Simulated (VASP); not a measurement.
Write the native input for VASP 6.6.1 that does the following.

* Task: single point
* Functional: LDA
* Potentials or basis: VASP PAW LDA potentials, release 64 (Co)
* Cutoff: 600 eV
* k mesh: 15 × 15 × 8
* Occupations: methfessel-paxton, width 0.3 eV
* Spin: no spin polarisation
* Dipole correction: no
* Further INCAR settings: ALGO = Normal; EDIFF = 1e-06; NBANDS = 16

The structure of Co lies in POSCAR:

```
Co
1.0
    2.3995686430      0.0000000000      0.0000000000
   -1.1997843215      2.0780874030      0.0000000000
    0.0000000000      0.0000000000      3.8656883379
Co
2
Direct
    0.3333333333      0.6666666667      0.2500000000
    0.6666666667      0.3333333333      0.7500000000
```

The input as run:

INCAR

```
  ALGO = Normal
  EDIFF = 1E-6
  ENCUT = 600
  GGA = CA
  GGA_COMPAT = False
  ISIF = 2
  ISMEAR = 1
  LASPH = True
  LCHARG = True
  LELF = True
  LREAL = False
  LVHAR = True
  LWAVE = False
  NBANDS = 16
  NELM = 120
  PREC = Accurate
  SIGMA = 0.3
```

KPOINTS

```
k-points
0
Gamma
  15 15 8
```

Potentials or basis: VASP PAW LDA potentials, release 64 (Co).

Run with:

```bash
$ cat potpaw_LDA.64/Co/POTCAR > POTCAR
$ mpirun -np 1 vasp_std > vasp.out
```

Results of the run:

```yaml
Pressure: -1.9 GPa
Band_gap_on_the_k_mesh: zero (bands 9 and 10 overlap by 1.74 eV)
```

Caveat: the run has no spin polarisation.

Wall time 26 s on 1 thread of Intel Xeon 8481C, with other jobs on the host, peak memory 0.16 GiB.
